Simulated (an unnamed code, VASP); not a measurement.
# AlN in VASP and in the unnamed code

```xyz
4
Lattice="3.1136 0.0000 0.0000 -1.5568 2.6964 0.0000 0.0000 0.0000 4.9831" Properties=species:S:1:pos:R:3 pbc="T T T"
Al    0.0000    1.7976   -0.1323
Al    1.5568    0.8988    2.3592
N     0.0000    1.7976    2.0359
N     1.5568    0.8988    4.5274
```

Change from the starting cell: polar distortion scaled by 0.55.

Alike in both runs: task single point; functional LDA; k mesh 9 × 9 × 6; no spin polarisation.

|  | VASP | unnamed code |
| --- | --- | --- |
| version | VASP 6.6.1 | unnamed code |
| potentials or method | VASP PAW LDA potentials, release 64 (Al, N), cutoff 520 eV | scalar-relativistic, plane waves, PAW |
| occupations | gaussian, width 0.01 eV | fixed |
| valence electrons in the cell | 16 | 16 |

```tsv
	VASP	unnamed code	unnamed code less VASP
gap on the k mesh at the Fermi level (eV)	3.36	3.35	-0.010
least direct gap on the mesh (eV)	3.36	3.35	-0.010
pressure (GPa)	-0.4	-1.0	-0.65
traceless stress, the component that is largest in VASP (GPa)	-14.03	-13.43	+0.602
rms of the force components (eV/Å)	0.782	0.768	-0.0144
```

LDA's correlation is that of Perdew and Zunger in VASP and of Perdew and Wang (1992) in the unnamed code. Atom by atom the forces differ by 0.014 eV/Å (rms over components).

Cost of the runs:

- unnamed code: 1.3 s of wall time on 4 threads of an Intel Xeon Platinum 8488C (Sapphire Rapids), started by `dft run input.yaml --threads 4 --pin off --max-ram 10240MiB --backend cpu --events-out ev --progress --plain --runs-dir out`.

Each time is that of a single run on a shared host, so it is rough. A time includes anything else that the run computed. The unnamed code was a development build.
